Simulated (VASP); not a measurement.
# Li5NbO5 (C2/c) in VASP: a series of runs

Runs on Li5NbO5. Level: PBEsol. Tasks: single point.

All numbers are computed with VASP 6.6.1; they aren't measurements. Logs are shortened: lines on timing, memory, paths and dates and some standing lists are left out, and cuts for length are marked.

### Step 1. The cell of the first run

The structure is monoclinic, space group C2/c (No. 15). The conventional cell has a = 5.521 Å, b = 8.855 Å, c = 8.663 Å, α = 90.00°, β = 104.76°, γ = 90.00°. Li (site symmetry 1) has 4 O at 1.87 to 1.97 Å and 3 Li at 2.38 to 2.50 Å within 2.5 Å. Within 3.1 Å of Li (site symmetry 1) lie 5 O at 1.89 to 2.22 Å and 8 Li at 2.50 to 3.06 Å and 1 Nb at 2.84 Å. Within 2.6 Å of Li (site symmetry 2) lie 5 O at 1.92 to 2.00 Å and 4 Li at 2.42 to 2.53 Å. Within 2.4 Å of Nb (site symmetry 2) lie 5 O at 1.84 to 1.98 Å. O (site symmetry 1) has 4 Li at 1.87 to 1.98 Å and 1 Nb at 1.87 Å within 2.5 Å. O (site symmetry 1) has 5 Li at 1.93 to 2.02 Å and 1 Nb at 1.98 Å and 2 O at 2.66 to 2.68 Å within 2.7 Å. O (site symmetry 2) has 1 Nb at 1.84 Å and 5 Li at 1.92 to 2.22 Å within 2.4 Å.

### Step 2. Single point, PBEsol (9.31 Å³/atom)

INCAR reads:

```
PREC = Accurate
ENCUT = 520
EDIFF = 1E-6
ISMEAR = 0
SIGMA = 0.02
LREAL = Auto
LASPH = True
NELM = 60
ALGO = Normal
ISIF = 2
LWAVE = False
LCHARG = False
GGA = PS
NBANDS = 75
```

KPOINTS reads:

```
regular mesh
0
Gamma
  6 6 4
```

POSCAR reads:

```
Li5NbO5
1.0
    2.7606054466     -4.4277061532     -0.0028283423
    2.7606054466      4.4277061532     -0.0028283423
   -2.1986581389      0.0000000000      8.3790168074
Li Nb O
10 2 10
Direct
    0.0435309100      0.6981187745      0.4357433753
    0.7748225425      0.5446976278      0.0475809072
    0.3396293964      0.6603706036      0.2500000000
    0.6981187745      0.0435309100      0.9357433753
    0.5446976278      0.7748225425      0.5475809072
    0.4553023722      0.2251774575      0.4524190928
    0.3018812255      0.9564690900      0.0642566247
    0.6603706036      0.3396293964      0.7500000000
    0.2251774575      0.4553023722      0.9524190928
    0.9564690900      0.3018812255      0.5642566247
    0.9148025897      0.0851974103      0.2500000000
    0.0851974103      0.9148025897      0.7500000000
    0.9931146955      0.3283619885      0.1032577538
    0.2090229893      0.4290298877      0.4164736088
    0.3283619885      0.9931146955      0.6032577538
    0.4290298877      0.2090229893      0.9164736088
    0.1231314038      0.8768685962      0.2500000000
    0.8768685962      0.1231314038      0.7500000000
    0.5709701123      0.7909770107      0.0835263912
    0.6716380115      0.0068853045      0.3967422462
    0.7909770107      0.5709701123      0.5835263912
    0.0068853045      0.6716380115      0.8967422462
```

Potentials or basis: VASP PAW PBE potentials, release 64 (Li_sv, Nb_sv, O).

Launch:

```console
cat potpaw_PBE.64/Li_sv/POTCAR potpaw_PBE.64/Nb_sv/POTCAR potpaw_PBE.64/O/POTCAR > POTCAR
mpirun -np 1 vasp_std > vasp.out
```

OUTCAR:

```text
PREC = Accurate
   ENCUT = 520
   EDIFF = 1E-6
   ISMEAR = 0
   LREAL = Auto
   LASPH = True
   NELM = 60
   ISIF = 2
   GGA = PS

 ion  position               nearest neighbor table
   1  0.044  0.698  0.436-  15 1.87  21 1.93  14 1.95  17 1.97  10 2.38   3 2.42   5 2.50  12 2.74

   2  0.775  0.545  0.048-  22 1.89  16 1.93  13 1.98  19 2.02  17 2.22   4 2.50   8 2.53
   3  0.340  0.660  0.250-  17 1.92  13 1.98  20 1.98  19 2.00  14 2.00   7 2.42   1 2.42   9 2.53
                             5 2.53
   4  0.698  0.044  0.936-  13 1.87  19 1.93  16 1.95  18 1.97   7 2.38   8 2.42   2 2.50  11 2.74
[... 10 lines left out ...]
  11  0.915  0.085  0.250-  17 1.84  13 1.87  20 1.87  19 1.98  14 1.98  10 2.74   4 2.74
  12  0.085  0.915  0.750-  18 1.84  15 1.87  22 1.87  21 1.98  16 1.98   7 2.74   1 2.74
  13  0.993  0.328  0.103-   4 1.87  11 1.87   9 1.89   3 1.98   2 1.98
  14  0.209  0.429  0.416-  10 1.93   5 1.93   1 1.95  11 1.98   3 2.00   6 2.02
  15  0.328  0.993  0.603-   1 1.87  12 1.87   6 1.89   8 1.98   5 1.98
  16  0.429  0.209  0.916-   7 1.93   2 1.93   4 1.95  12 1.98   8 2.00   9 2.02
  17  0.123  0.877  0.250-  11 1.84   3 1.92   7 1.97   1 1.97   2 2.22   6 2.22
  18  0.877  0.123  0.750-  12 1.84   8 1.92  10 1.97   4 1.97   5 2.22   9 2.22
  19  0.571  0.791  0.084-   4 1.93   9 1.93   7 1.95  11 1.98   3 2.00   2 2.02
  20  0.672  0.007  0.397-  10 1.87  11 1.87   5 1.89   3 1.98   6 1.98
  21  0.791  0.571  0.584-   1 1.93   6 1.93  10 1.95  12 1.98   8 2.00   5 2.02
  22  0.007  0.672  0.897-   7 1.87  12 1.87   2 1.89   8 1.98   9 1.98

  LATTYP: Found a base centered monoclinic cell.
 ALAT       =     5.5212137909
 B/A-ratio  =     1.6038886813
 C/A-ratio  =     1.5689810371
 COS(beta)  =    -0.2547989374

  Lattice vectors:

 A1 = (   2.7606054466,  -4.4277061532,  -0.0028283423)
 A2 = (   2.7606054466,   4.4277061532,  -0.0028283423)
 A3 = (  -2.1986581389,   0.0000000000,   8.3790168074)

Analysis of symmetry for initial positions (statically):
=====================================================================
 Subroutine PRICEL returns:
 Original cell was already a primitive cell.

 Routine SETGRP: Setting up the symmetry group for a
 base centered monoclinic supercell.

 Subroutine GETGRP returns: Found  4 space group operations
 (whereof  2 operations were pure point group operations)
 out of a pool of  4 trial point group operations.

The static configuration has the point symmetry S_2 .
 The point group associated with its full space group is C_2h.

Analysis of symmetry for dynamics (positions and initial velocities):
=====================================================================
 Subroutine PRICEL returns:
 Original cell was already a primitive cell.

 Routine SETGRP: Setting up the symmetry group for a
 base centered monoclinic supercell.

 Subroutine GETGRP returns: Found  4 space group operations
 (whereof  2 operations were pure point group operations)
[... 157 lines left out ...]
   EFERMI =   0.00;   METHOD = LEGACY
   ISMEAR =     0;   SIGMA  =   0.02  broadening in eV -4-tet -1-fermi 0-gaus
   EFERMI_NEDOS =   21; number of points for ismear=-14 and -15
   IALGO  =     38    algorithm
   IMIX   =      4    mixing-type and parameters
     AMIX     =   0.40;   BMIX     =  1.00
     AMIX_MAG =   1.60;   BMIX_MAG =  1.00
  volume/ion in A,a.u.               =       9.31        62.81
  Fermi-wavevector in a.u.,A,eV,Ry     =   1.354558  2.559744 24.964351  1.834828
  Thomas-Fermi vector in A             =   2.481720
   LORBIT       =      0    0 simple, 1 ext, 2 COOP (PROOUT), +10 PAW based schemes
   GGA     = PS    functional components
   LHFCALC =     F    Hartree Fock is set to
   AEXX    =    0.0000 exact exchange contribution
   IVDW    =     0    specifies the selected vdW correction
   LEPSILON=     F    determine dielectric tensor
   LRPA    =     F    only Hartree local field effects (RPA)
 non-spin polarized calculation
 Gauss-broadening in eV      SIGMA  =   0.02
  energy-cutoff  :      520.00
  volume of cell :      204.78
 maximum number of plane-waves:      5540
   NGX = 19   NGY = 19   NGZ = 33

 number of electron     115.9999988 magnetization

 Free energy of the ion-electron system (eV)
  ---------------------------------------------------
  ext. energy  EPLUGINS =         0.00000000
  ---------------------------------------------------
  free energy    TOTEN  =      -143.68159414 eV

  energy without entropy =     -143.68159414  energy(sigma->0) =     -143.68159414

 E-fermi :   2.8555     XC(G=0): -10.3440

 val. band max:        2.6221972093   @ k =  -0.3333   0.3333   0.2500
 cond. band min:       6.6096208773   @ k =   0.0000   0.0000   0.0000
 fundamental gap:      3.9874236680
 Fermi energy:         2.8555290761

 k-point     1 :       0.0000    0.0000    0.0000
  band No.  band energies     occupation
      1     -51.0921      2.00000
      2     -51.0919      2.00000
      3     -39.4660      2.00000
      4     -39.4629      2.00000
      5     -39.4133      2.00000
      6     -39.4102      2.00000
[... 1741 lines left out ...]
     69      11.0071      0.00000
     70      11.3244      0.00000

 [... further k-points ...]

 [bands above 70 left out]

------------------------ aborting loop because EDIFF is reached ----------------------------------------

  FORCE on cell =-STRESS in cart. coord.  units (eV):
  Direction    XX          YY          ZZ          XY          YZ          ZX
  --------------------------------------------------------------------------------------
  -------------------------------------------------------------------------------------
  Total       11.8579394     11.7372328     11.8644928      0.0000000      0.0000000     -0.0892651
  in kB       92.7748777     91.8304865     92.8261510      0.0000000      0.0000000     -0.6983976
  external PRESSURE =      92.4771717 kB  Pullay stress =       0.0000000 kB

 VOLUME and BASIS-vectors are now :
 -----------------------------------------------------------------------------
  energy-cutoff  :      520.00
  volume of cell :      204.78
      direct lattice vectors                 reciprocal lattice vectors
     2.760605447 -4.427706153 -0.002828342     0.181168394 -0.112925290  0.047538676
     2.760605447  4.427706153 -0.002828342     0.181168394  0.112925290  0.047538676
    -2.198658139  0.000000000  8.379016807     0.000122307  0.000000000  0.119377838

 POSITION                                       TOTAL-FORCE (eV/Angst)
 -----------------------------------------------------------------------------------
      1.08935      2.89832      3.64900        -0.013113      0.014901     -0.028222
      3.53806     -1.01893      0.39495        -0.002948     -0.000770      0.020847
      2.21094      1.42015      2.09193         0.000000     -0.016163     -0.000000
     -0.00998     -2.89832      7.83851        -0.013113     -0.014901     -0.028222
      2.43873      1.01893      4.58446        -0.002948      0.000770      0.020847
      0.88382     -1.01893      3.78890         0.002948     -0.000770     -0.020847
[... 14 lines left out ...]
      2.47682     -0.97413      4.88553         0.018400      0.019252      0.020443
     -0.09849      2.94333      7.51190         0.001238      0.010067     -0.026774
 -----------------------------------------------------------------------------------
    total drift:                               -0.000000     -0.000000      0.000000

  FREE ENERGIE OF THE ION-ELECTRON SYSTEM (eV)
  ---------------------------------------------------
  free  energy   TOTEN  =      -143.6815941428 eV

  energy  without entropy=     -143.6815941428  energy(sigma->0) =     -143.68159414
```

It took 18 min on 1 thread of Intel Xeon Platinum 8488C (Sapphire Rapids), shared host; peak memory 0.58 GiB.

Results:

- Free energy: -143.6816 eV
- Largest force: 0.035 eV/Å
- Band gap on the k mesh: 3.99 eV (least direct gap 4.03 eV)

Forces on the atoms (eV/Å):
```
Li  -0.013  0.015 -0.028
Li  -0.003 -0.001  0.021
Li   0.000 -0.016  0.000
Li  -0.013 -0.015 -0.028
Li  -0.003  0.001  0.021
Li   0.003 -0.001 -0.021
Li   0.013  0.015  0.028
Li   0.000  0.016  0.000
Li   0.003  0.001 -0.021
Li   0.013 -0.015  0.028
Nb   0.000  0.008  0.000
Nb   0.000 -0.008  0.000
O   -0.001 -0.010  0.027
O   -0.018 -0.019 -0.020
O   -0.001  0.010  0.027
O   -0.018  0.019 -0.020
O    0.000  0.005  0.000
O    0.000 -0.005  0.000
O    0.018 -0.019  0.020
O    0.001 -0.010 -0.027
O    0.018  0.019  0.020
O    0.001  0.010 -0.027
```

Levels at points of the mesh, in eV from the valence-band top:
```
           k point  band 56  band 57  band 58  band 59  band 60  band 61
(0.00, 0.00, 0.00)    -0.21    -0.14    -0.04     3.99     4.26     4.52
(0.50, 0.00, 0.00)    -0.47    -0.44    -0.21     4.47     4.73     4.78
(0.50, 0.50, 0.00)    -0.09    -0.07    -0.01     4.43     4.48     4.60
(0.00, 0.00, 0.50)    -0.34    -0.03    -0.03     4.35     4.35     4.54
(0.50, 0.00, 0.50)    -0.46    -0.29    -0.29     4.48     4.67     4.72
(0.50, 0.50, 0.50)    -0.28    -0.01    -0.01     4.47     4.47     4.71
```

Caveat: the cutoff is under 1.25 times the usual one of these potentials, so pressure, stress and relaxed cells hold a basis-set (Pulay) error; the PAW data sets were made with another functional, which shifts forces and pressure a little.

### Step 3. Single point, PBEsol

This run uses another cell than the first one, of 10.81 Å³/atom.

INCAR reads:

```
SYSTEM = Li5NbO5
  PREC = Accurate
  ENCUT = 520
  EDIFF = 1E-6
  ISMEAR = 0
  SIGMA = 0.02
  LREAL = Auto
  LASPH = .TRUE.
  NELM = 60
  ALGO = Normal
  ISIF = 2
  LWAVE = .FALSE.
  LCHARG = .FALSE.
  GGA = PS
  NBANDS = 75
```

KPOINTS reads:

```
regular mesh
0
G
  6 6 4
  0 0 0
```

POSCAR reads:

```
Li5NbO5
1.0
    2.8764760000     -4.6973190000      0.0000000000
    2.8764760000      4.6973190000      0.0000000000
   -2.2819990000      0.0000000000      8.8009800000
Li Nb O
10 2 10
Direct
    0.0490943608      0.7016614918      0.4425003447
    0.7742579518      0.5461577161      0.0410632329
    0.3276386899      0.6723613101      0.2500000000
    0.7016614918      0.0490943608      0.9425003447
    0.5461577161      0.7742579518      0.5410632329
    0.4538422839      0.2257420482      0.4589367671
    0.2983385082      0.9509056392      0.0574996553
    0.6723613101      0.3276386899      0.7500000000
    0.2257420482      0.4538422839      0.9589367671
    0.9509056392      0.2983385082      0.5574996553
    0.9115288472      0.0884711528      0.2500000000
    0.0884711528      0.9115288472      0.7500000000
    0.9874047630      0.3262713829      0.1079933935
    0.1961397367      0.4246840245      0.4102394432
    0.3262713829      0.9874047630      0.6079933935
    0.4246840245      0.1961397367      0.9102394432
    0.1102215463      0.8897784537      0.2500000000
    0.8897784537      0.1102215463      0.7500000000
    0.5753159755      0.8038602633      0.0897605568
    0.6737286171      0.0125952370      0.3920066065
    0.8038602633      0.5753159755      0.5897605568
    0.0125952370      0.6737286171      0.8920066065
```

Potentials or basis: VASP PAW PBE potentials, release 64 (Li_sv, Nb_sv, O).

Launch:

```console
cat potpaw_PBE.64/Li_sv/POTCAR potpaw_PBE.64/Nb_sv/POTCAR potpaw_PBE.64/O/POTCAR > POTCAR
mpirun -np 1 vasp_std > vasp.out
```

Run time: 47 min. Hardware: 1 thread of Oxide Virtual Turin-like, shared host; peak memory 0.64 GiB.

The run converged. Its results:

```
Free energy            : -144.1139 eV
Largest force          : 0.030 eV/Å
Band gap on the k mesh : 3.90 eV (least direct gap 3.96 eV)
```

Forces in eV/Å, atoms in the order of the input:
```
Li  -0.004  0.006 -0.029
Li  -0.002  0.000  0.010
Li   0.000  0.001  0.000
Li  -0.004 -0.006 -0.029
Li  -0.002  0.000  0.010
Li   0.002  0.000 -0.010
Li   0.004  0.006  0.029
Li   0.000 -0.001  0.000
Li   0.002  0.000 -0.010
Li   0.004 -0.006  0.029
Nb   0.000  0.013  0.000
Nb   0.000 -0.013  0.000
O    0.003 -0.001  0.012
O   -0.006 -0.010 -0.012
O    0.003  0.001  0.012
O   -0.006  0.010 -0.012
O    0.000 -0.013  0.000
O    0.000  0.013  0.000
O    0.006 -0.010  0.012
O   -0.003 -0.001 -0.012
O    0.006  0.010  0.012
O   -0.003  0.001 -0.012
```

Levels at points of the mesh, in eV from the valence-band top:
| k point | band 54 | band 55 | band 56 | band 57 | band 58 | band 59 | band 60 | band 61 | band 62 | band 63 |
| --- | --- | --- | --- | --- | --- | --- | --- | --- | --- | --- |
| (0.00, 0.00, 0.00) | -0.43 | -0.39 | -0.14 | -0.09 | -0.07 | 3.90 | 4.09 | 4.38 | 4.45 | 4.61 |
| (0.50, 0.00, 0.00) | -0.54 | -0.53 | -0.42 | -0.41 | -0.24 | 4.32 | 4.52 | 4.55 | 4.62 | 5.15 |
| (0.50, 0.50, 0.00) | -0.35 | -0.14 | -0.10 | -0.09 | -0.03 | 4.27 | 4.37 | 4.39 | 4.61 | 5.29 |
| (0.00, 0.00, 0.50) | -0.46 | -0.36 | -0.36 | -0.03 | -0.03 | 4.26 | 4.26 | 4.29 | 4.29 | 4.58 |
| (0.50, 0.00, 0.50) | -0.48 | -0.46 | -0.39 | -0.37 | -0.29 | 4.34 | 4.50 | 4.54 | 4.58 | 5.20 |
| (0.50, 0.50, 0.50) | -0.53 | -0.27 | -0.27 | 0.00 | 0.00 | 4.30 | 4.30 | 4.53 | 4.53 | 5.28 |

Caveat: the cutoff is under 1.25 times the usual one of these potentials, so pressure, stress and relaxed cells hold a basis-set (Pulay) error; the PAW data sets were made with another functional, which shifts forces and pressure a little. A k mesh can miss the band edges.
